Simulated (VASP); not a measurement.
Crystal: GaSe4.

```
CELL_PARAMETERS angstrom
5.44536 0.00000 0.00000
0.00000 5.44536 0.00000
0.00000 0.00000 5.44536
ATOMIC_POSITIONS crystal
Ga 0.00000 0.00000 0.00000
Se 0.24378 0.75622 0.75622
Se 0.75622 0.24378 0.75622
Se 0.75622 0.75622 0.24378
Se 0.24378 0.24378 0.24378
```

The cell was generated, and may not be a known phase.

| Quantity | Value |
| --- | --- |
| Program | VASP 6.6.1 |
| Task | relaxation of cell and atoms |
| Functional | PBE |
| Potentials or basis | VASP PAW PBE potentials, release 64 (Ga_d, Se) |
| Cutoff | 500 eV |
| k mesh | 3 × 3 × 3 |
| Occupations | gaussian, width 0.2 eV |
| Spin | no spin polarisation |

At the start: pressure -0.3 GPa; volume 32.29 Å³/atom.

Problem. How do energy, volume and symmetry change on relaxing?

Solution. Over 11 steps the energy falls by 243.0 meV/atom and the volume is 23.89 Å³/atom (-26.0 %); space group P-43m (No. 215, to 0.1 Å) before and after.

Step by step:
| step | energy change (eV) | largest force (eV/Å) | pressure (GPa) | volume (Å³) |
| --- | --- | --- | --- | --- |
| 1 | 0.0000 | 1.2564 | -0.31 | 161.47 |
| 2 | -0.2367 | 0.6271 | -2.19 | 160.00 |
| 3 | -0.3785 | 0.2796 | -5.28 | 156.68 |
| 4 | -0.4952 | 0.2511 | -5.24 | 152.38 |
| 5 | -0.8318 | 0.1232 | -4.68 | 139.95 |
| 6 | -1.1957 | 0.2837 | 0.29 | 117.16 |
| 7 | -1.1943 | 0.0832 | -1.67 | 122.41 |
| 8 | -1.2065 | 0.1570 | -0.85 | 119.97 |
| 9 | -1.2066 | 0.1825 | -0.60 | 119.30 |
| 10 | -1.2117 | 0.1141 | -0.56 | 119.37 |
| 11 | -1.2148 | 0.0074 | -0.45 | 119.47 |

Final structure:
```
Ga Se
1.0
     4.92514    0.00000    0.00000
     0.00000    4.92514    0.00000
     0.00000    0.00000    4.92514
Ga Se
1 4
Direct
  0.00000 0.00000 0.00000
  0.28616 0.71384 0.71384
  0.71384 0.28616 0.71384
  0.71384 0.71384 0.28616
  0.28616 0.28616 0.28616
```

Caveat: the k points lie up to 0.43 Å⁻¹ apart in the final cell, too coarse for converged energies and pressures of a metal; the volume moved by over 15 % at a fixed basis, so the end points are rough; an odd number of electrons without spin polarisation forces a metal; a magnetic or distorted state may lie lower.

Time and hardware: the PBE cell relaxation behind this (5 atoms in its input) took 2 min (wall time) on one MPI rank of Intel Xeon 8481C. Command: `mpirun -np 1 vasp_std > vasp.out`. The host was shared, so the time is rough.
